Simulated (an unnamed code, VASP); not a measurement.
**Hf3Sb4: VASP beside the unnamed code**

The input INCAR:

```
PREC     = Accurate       # precision mode
ENCUT    = 600            # plane-wave cutoff, eV
EDIFF    = 1E-6           # SCF threshold, eV
ISMEAR   = 0              # smearing method
SIGMA    = 0.1            # smearing width, eV
LREAL    = False          # projectors in reciprocal space
LASPH    = True           # aspherical terms in the spheres
NELM     = 100            # most SCF steps
ALGO     = Normal         # electronic algorithm
ISIF     = 3              # what is computed and relaxed
LWAVE    = False          # write WAVECAR
LCHARG   = False          # write CHGCAR
GGA      = PE             # functional
IBRION   = 2              # ionic algorithm
NSW      = 90             # ionic steps
EDIFFG   = -0.04          # ionic threshold
```

KPOINTS

```
regular mesh
0
Gamma
  4 4 4
```

Contents of POSCAR:

```
Hf3Sb4
1.0
    6.2220000000      0.0000000000      0.0000000000
    0.0000000000      6.2220000000      0.0000000000
    0.0000000000      0.0000000000      6.2220000000
Hf Sb
3 4
Direct
    0.5000000000      0.0000000000      0.0000000000
    0.0000000000      0.5000000000      0.0000000000
    0.0000000000      0.0000000000      0.5000000000
    0.0000000000      0.5000000000      0.5000000000
    0.5000000000      0.0000000000      0.5000000000
    0.5000000000      0.5000000000      0.0000000000
    0.0000000000      0.0000000000      0.0000000000
```

Input for the unnamed code:

```yaml
crystal:
  lattice:
    - [6.222, 0.0, 0.0]
    - [0.0, 6.222, 0.0]
    - [0.0, 0.0, 6.222]
  atoms:
    - { symbol: Hf, position: [0.5, 0.0, 0.0] }
    - { symbol: Hf, position: [0.0, 0.5, 0.0] }
    - { symbol: Hf, position: [0.0, 0.0, 0.5] }
    - { symbol: Sb, position: [0.0, 0.5, 0.5] }
    - { symbol: Sb, position: [0.5, 0.0, 0.5] }
    - { symbol: Sb, position: [0.5, 0.5, 0.0] }
    - { symbol: Sb, position: [0.0, 0.0, 0.0] }
basis:
  ecutwfc: 420
kpoints:
  mp_grid: { grid: [4, 4, 4] }
hamiltonian:
  xc: pbe
scf:
  occupations: { method: gaussian, width: 0.1 }
  lower_state_search: "off"
output:
  forces: true
  stress: true
  eigenvalues: true
relax:
  adjacent_minimum: "off"
  f_tol: 0.04
  max_steps: 70
  cell: { stress_tol: 0.4 }
```

Change from the starting cell: ordered vacancies on the cation sites of rock salt (Pm-3m, No. 221).

Alike in both runs: task relaxation of cell and atoms; functional PBE; k mesh 4 × 4 × 4; occupations gaussian, width 0.1 eV; no spin polarisation.

|  | VASP | unnamed code |
| --- | --- | --- |
| version | VASP 6.6.1 | unnamed code |
| potentials or method | VASP PAW PBE potentials, release 64 (Hf_pv, Sb), cutoff 600 eV | scalar-relativistic, plane waves, PAW |
| valence electrons in the cell | 50 | 138 |

```csv
,VASP,unnamed code,unnamed code less VASP
"gap on the k mesh at the Fermi level, each at its own relaxed structure (eV)",none,none,-
relaxed volume (Å³/atom),27.26,27.38,+0.115
relaxed length of the cell vector where the two differ most in proportion (Å),5.757,5.765,+0.0081
```

A gap of «none» marks a metal or a gap that the smearing closes. VASP's potentials hold 50 valence electrons a cell and the unnamed code's 138, so a difference there can come from the potentials and not from the codes.

Neither program's run includes spin-orbit coupling. Noted on VASP's run: the volume moved by over 15 %.

Time and hardware:

|  | VASP | unnamed code |
| --- | --- | --- |
| wall time | not given | 97 s |
| run on | 1 core | 1 thread |
| processor | Intel Xeon Platinum 8259CL (Skylake/Cascade Lake) | Arm Neoverse V1 |
| launch command | `mpirun -np 1 vasp_std > vasp.out` | `dft run input.yaml --threads 1 --pin off --max-ram 2048MiB --backend cpu --events-out ev --progress --plain --runs-dir out` |

Each time is that of a single run on a shared host, so it is rough. The unnamed code's time covers its whole relaxation, of 6 steps. The unnamed code was a development build. These times show the scale of the cost.
